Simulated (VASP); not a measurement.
# Li (Fmmm) in VASP: single point with r2SCAN

Aim: the single point of Li with r2SCAN.

Everything below comes from runs of VASP 6.6.1. Logs are shortened: lines on timing, memory, paths and dates and some standing lists are left out, and cuts for length are marked.

## (1) The cell of the first run

It takes space group Fmmm (No. 69, orthorhombic). Conventional cell: a = 3.080 Å, b = 5.117 Å, c = 10.704 Å, α = 90.00°, β = 90.00°, γ = 90.00°. Within 3.7 Å of Li (site symmetry mm2) lie 11 Li at 2.78 to 3.63 Å.

## (2) Single point, r2SCAN

POSCAR

```
Li
1.0
    0.0000000000      2.5582904714      5.3519143332
    1.5400222410      0.0000000000      5.3519143332
    1.5400222410      2.5582904714      0.0000000000
Li
2
Direct
    0.8700412168      0.8700412168      0.1299587832
    0.1299587832      0.1299587832      0.8700412168
```

INCAR.step1

```
SYSTEM = Li
ALGO     = Normal         ! electronic algorithm
EDIFF    = 1E-4           ! SCF threshold, eV
ENCUT    = 520            ! plane-wave cutoff, eV
GGA      = PE             ! functional
ISMEAR   = 0              ! smearing method
LASPH    = .TRUE.         ! aspherical terms in the spheres
LCHARG   = .FALSE.        ! write CHGCAR
LREAL    = .FALSE.        ! projectors in reciprocal space
LWAVE    = .TRUE.         ! write WAVECAR
NBANDS   = 10             ! bands
NELM     = 100            ! most SCF steps
PREC     = Accurate       ! precision mode
SIGMA    = 0.1            ! smearing width, eV
```

INCAR.step2

```
SYSTEM = Li
ALGO     = Normal         ! electronic algorithm
EDIFF    = 1E-6           ! SCF threshold, eV
ENCUT    = 520            ! plane-wave cutoff, eV
ISIF     = 2              ! what is computed and relaxed
ISMEAR   = 0              ! smearing method
ISTART   = 1            
LASPH    = .TRUE.         ! aspherical terms in the spheres
LCHARG   = .FALSE.        ! write CHGCAR
LMIXTAU  = .TRUE.       
LREAL    = .FALSE.        ! projectors in reciprocal space
LWAVE    = .FALSE.        ! write WAVECAR
METAGGA  = R2SCAN         ! meta-GGA
NBANDS   = 10             ! bands
NELM     = 100            ! most SCF steps
PREC     = Accurate       ! precision mode
SIGMA    = 0.1            ! smearing width, eV
```

KPOINTS

```
k-points
0
G
  22 22 22
  0 0 0
```

Potentials or basis: VASP PAW PBE potentials, release 64 (Li_sv).

Launch:

```sh
> cat potpaw_PBE.64/Li_sv/POTCAR > POTCAR
> cp INCAR.step1 INCAR
> mpirun -np 1 vasp_std > vasp.out
> cp INCAR.step2 INCAR
> mpirun -np 1 vasp_std > vasp.out
```

OUTCAR:

```text
SYSTEM = Li
   EDIFF = 1E-6
   ENCUT = 520
   ISIF = 2
   ISMEAR = 0
   ISTART = 1
   LASPH = .TRUE.
   LREAL = .FALSE.
   METAGGA = R2SCAN
   NELM = 100
   PREC = Accurate

 ion  position               nearest neighbor table
   1  0.870  0.870  0.130-
   2  0.130  0.130  0.870-

  LATTYP: Found a face centered orthorhombic cell.
 ALAT       =     3.0800444820
 B/A-ratio  =     1.6612035874
 C/A-ratio  =     3.4752188577

  Lattice vectors:

 A1 = (   0.0000000000,   2.5582904714,   5.3519143332)
 A2 = (   1.5400222410,   0.0000000000,   5.3519143332)
 A3 = (   1.5400222410,   2.5582904714,   0.0000000000)

Analysis of symmetry for initial positions (statically):
=====================================================================
 Subroutine PRICEL returns:
 Original cell was already a primitive cell.

 Routine SETGRP: Setting up the symmetry group for a
 face centered orthorhombic supercell.

 Subroutine GETGRP returns: Found  8 space group operations
 (whereof  8 operations were pure point group operations)
 out of a pool of  8 trial point group operations.

The static configuration has the point symmetry D_2h.

Analysis of symmetry for dynamics (positions and initial velocities):
=====================================================================
 Subroutine PRICEL returns:
 Original cell was already a primitive cell.

 Routine SETGRP: Setting up the symmetry group for a
 face centered orthorhombic supercell.

 Subroutine GETGRP returns: Found  8 space group operations
 (whereof  8 operations were pure point group operations)
 out of a pool of  8 trial point group operations.

The dynamic configuration has the point symmetry D_2h.

 Subroutine INISYM returns: Found  8 space group operations
 (whereof  8 operations are pure point group operations),
 and found     1 'primitive' translations

----------------------------------------------------------------------------------------

                                     Primitive cell

  volume of cell :      42.1712

  direct lattice vectors                    reciprocal lattice vectors
     0.000000000  2.558290471  5.351914333    -0.324670636  0.195443014  0.093424515
     1.540022241  0.000000000  5.351914333     0.324670636 -0.195443014  0.093424515
     1.540022241  2.558290471  0.000000000     0.324670636  0.195443014 -0.093424515

  length of vectors
     5.931933678  5.569080313  2.986054025     0.390303899  0.390303899  0.390303899

  position of ions in fractional coordinates (direct lattice)
     0.870041217  0.870041217  0.129958783
     0.129958783  0.129958783  0.870041217

  ion indices of the primitive-cell ions
   primitive index   ion index
                 1           1
                 2           2

----------------------------------------------------------------------------------------

 KPOINTS: k-points

Automatic generation of k-mesh.
 Grid dimensions read from file:
 generate k-points for:   22   22   22

 Generating k-lattice:

  Cartesian coordinates                     Fractional coordinates (reciprocal lattice)
    -0.014757756  0.008883773  0.004246569     0.045454545  0.000000000  0.000000000
     0.014757756 -0.008883773  0.004246569     0.000000000  0.045454545  0.000000000
     0.014757756  0.008883773 -0.004246569     0.000000000  0.000000000  0.045454545

  Length of vectors
     0.017741086  0.017741086  0.017741086

  Shift w.r.t. Gamma in fractional coordinates (k-lattice)
     0.000000000  0.000000000  0.000000000

 Subroutine IBZKPT returns following result:
 ===========================================

 Found   1530 irreducible k-points:

 Following reciprocal coordinates:
            Coordinates               Weight
  0.000000  0.000000  0.000000      1.000000
  0.045455 -0.000000  0.000000      8.000000
  0.090909 -0.000000  0.000000      8.000000
  0.136364  0.000000  0.000000      8.000000
  0.181818 -0.000000  0.000000      8.000000
  0.227273 -0.000000  0.000000      8.000000
[... 16 lines left out ...]
  0.500000  0.045455  0.000000      8.000000
 -0.454545  0.045455  0.000000      8.000000
 [... further k-points ...]
   k-points           NKPTS =   1530   k-points in BZ     NKDIM =   1530   number of bands    NBANDS=     10
   number of dos      NEDOS =    301   number of ions     NIONS =      2
   total plane-waves  NPLWV =  48384
   dimension x,y,z NGX =    48 NGY =   42 NGZ =   24
   dimension x,y,z NGXF=    96 NGYF=   84 NGZF=   48
   ions per type =               2
   NGX,Y,Z   is equivalent  to a cutoff of  13.45, 12.54, 13.36 a.u.
   NGXF,Y,Z  is equivalent  to a cutoff of  26.90, 25.08, 26.72 a.u.
 SYSTEM =  Li
   PREC   = accura    normal or accurate (medium, high low for compatibility)
   ISTART =      1    job   : 0-new  1-cont  2-samecut
   ICHARG =      0    charge: 1-file 2-atom 10-const
   ISPIN  =      1    spin polarized calculation?
   LNONCOLLINEAR =      F non collinear calculations
   LSORBIT =      F    spin-orbit coupling
   LASPH  =      T    aspherical Exc in radial PAW
   ENCUT  =  520.0 eV  38.22 Ry    6.18 a.u.  11.03 10.35  5.55*2*pi/ulx,y,z
   NELM   =    100;   NELMIN=  2; NELMDL=  0     # of ELM steps
   EDIFF  = 0.1E-05   stopping-criterion for ELM
   LREAL  =      F    real-space projection
   EDIFFG = 0.1E-04   stopping-criterion for IOM
   NSW    =      0    number of steps for IOM
   IBRION =     -1    ionic relax: 0-MD 1-quasi-New 2-CG
   NFREE  =      0    steps in history (QN), initial steepest desc. (CG)
   ISIF   =      2    stress and relaxation
   ISYM   =      2    0-nonsym 1-usesym 2-fastsym
   POTIM  = 0.5000    time-step for ionic-motion
   TEBEG  =    0.0;   TEEND  =   0.0 temperature during run
   PSTRESS=    0.0 pullay stress
   NELECT =       6.0000    total number of electrons
   NUPDOWN=      -1.0000    fix difference up-down
   EMIN   =  10.00;   EMAX   =-10.00  energy-range for DOS
   EFERMI =   0.00;   METHOD = LEGACY
   ISMEAR =     0;   SIGMA  =   0.10  broadening in eV -4-tet -1-fermi 0-gaus
   EFERMI_NEDOS =   21; number of points for ismear=-14 and -15
   IALGO  =     38    algorithm
   IMIX   =      4    mixing-type and parameters
     AMIX     =   0.40;   BMIX     =  1.00
     AMIX_MAG =   1.60;   BMIX_MAG =  1.00
  volume/ion in A,a.u.               =      21.09       142.29
  Fermi-wavevector in a.u.,A,eV,Ry     =   0.854647  1.615048  9.937979  0.730421
  Thomas-Fermi vector in A             =   1.971275
   LORBIT       =      0    0 simple, 1 ext, 2 COOP (PROOUT), +10 PAW based schemes
   METAGGA = R2SCAN    functional components
   LHFCALC =     F    Hartree Fock is set to
   AEXX    =    0.0000 exact exchange contribution
   IVDW    =     0    specifies the selected vdW correction
   LEPSILON=     F    determine dielectric tensor
   LRPA    =     F    only Hartree local field effects (RPA)
 non-spin polarized calculation
 Gauss-broadening in eV      SIGMA  =   0.10
  energy-cutoff  :      520.00
  volume of cell :       42.17
 maximum number of plane-waves:      1157
 NGX is ok and might be reduce to    48

 number of electron       5.9999996 magnetization

 Free energy of the ion-electron system (eV)
  ---------------------------------------------------
  ext. energy  EPLUGINS =         0.00000000
  ---------------------------------------------------
  free energy    TOTEN  =        -4.69246728 eV

  energy without entropy =       -4.68823813  energy(sigma->0) =       -4.69035271

 E-fermi :   0.5136     XC(G=0):  -7.3403

 val. band max:        0.5116425007   @ k =   0.1364   0.0000   0.1364
 cond. band min:       0.5139895520   @ k =   0.2727  -0.4091   0.1818
 fundamental gap:      0.0023470513
 Fermi energy:         0.5135521136

 k-point     1 :       0.0000    0.0000    0.0000
  band No.  band energies     occupation
      1     -47.7250      2.00000
      2     -47.7074      2.00000
      3      -3.2555      2.00000
      4       0.0631      2.00000
      5       2.9292      0.00000
      6      14.6356      0.00000
      7      15.2563      0.00000
      8      15.5006      0.00000
      9      15.6688      0.00000
     10      16.8105      0.00000

 k-point     2 :       0.0455   -0.0000    0.0000
  band No.  band energies     occupation
      1     -47.7246      2.00000
      2     -47.7071      2.00000
      3      -3.2169      2.00000
      4       0.0969      2.00000
      5       2.9662      0.00000
      6      14.5556      0.00000
      7      14.9522      0.00000
      8      15.1780      0.00000
      9      15.3707      0.00000
     10      16.2849      0.00000

 k-point     3 :       0.0909   -0.0000    0.0000
  band No.  band energies     occupation
      1     -47.7235      2.00000
      2     -47.7065      2.00000
      3      -3.1015      2.00000
      4       0.1974      1.99999
      5       3.0770      0.00000
      6      13.8732      0.00000
      7      14.0601      0.00000
      8      14.7970      0.00000
      9      14.8275      0.00000
     10      15.5746      0.00000

 k-point     4 :       0.1364    0.0000    0.0000
  band No.  band energies     occupation
      1     -47.7219      2.00000
      2     -47.7055      2.00000
      3      -2.9094      2.00000
      4       0.3624      1.96749
      5       3.2602      0.00000
      6      12.4950      0.00000
      7      13.0264      0.00000
      8      14.1488      0.00000
      9      14.6413      0.00000
     10      15.0361      0.00000
[... 222 lines left out ...]
 k-point    22 :       0.4545    0.0455   -0.0000
  band No.  band energies     occupation
      1     -47.7076      2.00000
      2     -47.6989      2.00000
      3      -0.1405      2.00000
      4       1.8992      0.00000
      5       4.1042      0.00000
      6       6.5234      0.00000
      7       7.9677      0.00000
      8      11.2624      0.00000
      9      11.9979      0.00000
     10      12.7877      0.00000

 k-point    23 :       0.5000    0.0455    0.0000
  band No.  band energies     occupation
      1     -47.7065      2.00000
      2     -47.6983      2.00000
      3       0.4274      1.77706
      4       1.9697      0.00000
      5       3.7986      0.00000
      6       5.9605      0.00000
      7       8.2628      0.00000
      8      10.6995      0.00000
      9      11.6363      0.00000
     10      12.6759      0.00000

 k-point    24 :      -0.4545    0.0455    0.0000
  band No.  band energies     occupation
      1     -47.7063      2.00000
      2     -47.6979      2.00000
      3       0.6565      0.04319
      4       1.9773      0.00000
      5       3.8413      0.00000
      6       5.5519      0.00000
      7       8.2614      0.00000
      8      10.6171      0.00000
      9      11.5812      0.00000
     10      12.6502      0.00000

 [... further k-points ...]

------------------------ aborting loop because EDIFF is reached ----------------------------------------

  FORCE on cell =-STRESS in cart. coord.  units (eV):
  Direction    XX          YY          ZZ          XY          YZ          ZX
  --------------------------------------------------------------------------------------
  -------------------------------------------------------------------------------------
  Total       -0.0748833     -0.0781871     -0.0882108      0.0000000      0.0000000      0.0000000
  in kB       -2.8449825     -2.9704998     -3.3513242      0.0000000      0.0000000      0.0000000
  external PRESSURE =      -3.0556022 kB  Pullay stress =       0.0000000 kB

 VOLUME and BASIS-vectors are now :
 -----------------------------------------------------------------------------
  energy-cutoff  :      520.00
  volume of cell :       42.17
      direct lattice vectors                 reciprocal lattice vectors
     0.000000000  2.558290471  5.351914333    -0.324670636  0.195443014  0.093424515
     1.540022241  0.000000000  5.351914333     0.324670636 -0.195443014  0.093424515
     1.540022241  2.558290471  0.000000000     0.324670636  0.195443014 -0.093424515

 POSITION                                       TOTAL-FORCE (eV/Angst)
 -----------------------------------------------------------------------------------
      1.54002      2.55829      9.31277         0.000000      0.000000      0.006935
      1.54002      2.55829      1.39106         0.000000      0.000000     -0.006935
 -----------------------------------------------------------------------------------
    total drift:                                0.000000      0.000000      0.000000

  FREE ENERGIE OF THE ION-ELECTRON SYSTEM (eV)
  ---------------------------------------------------
  free  energy   TOTEN  =        -4.6924672839 eV

  energy  without entropy=       -4.6882381345  energy(sigma->0) =       -4.69035271
```

It took 1.8 h on 1 thread of Intel Xeon 8259CL, shared host; peak memory 0.61 GiB.

What came out:

```
Free energy            : -4.6925 eV
Largest force          : 0.007 eV/Å
Band gap on the k mesh : zero (bands 3 and 4 overlap by 5.01 eV)
```

Forces in eV/Å, atoms in the order of the input:
```
Li   0.000  0.000  0.007
Li   0.000  0.000 -0.007
```

Caveat: the cutoff is under 1.25 times the usual one of these potentials, so pressure, stress and relaxed cells hold a basis-set (Pulay) error; the PAW data sets were made with another functional, which shifts forces and pressure a little.
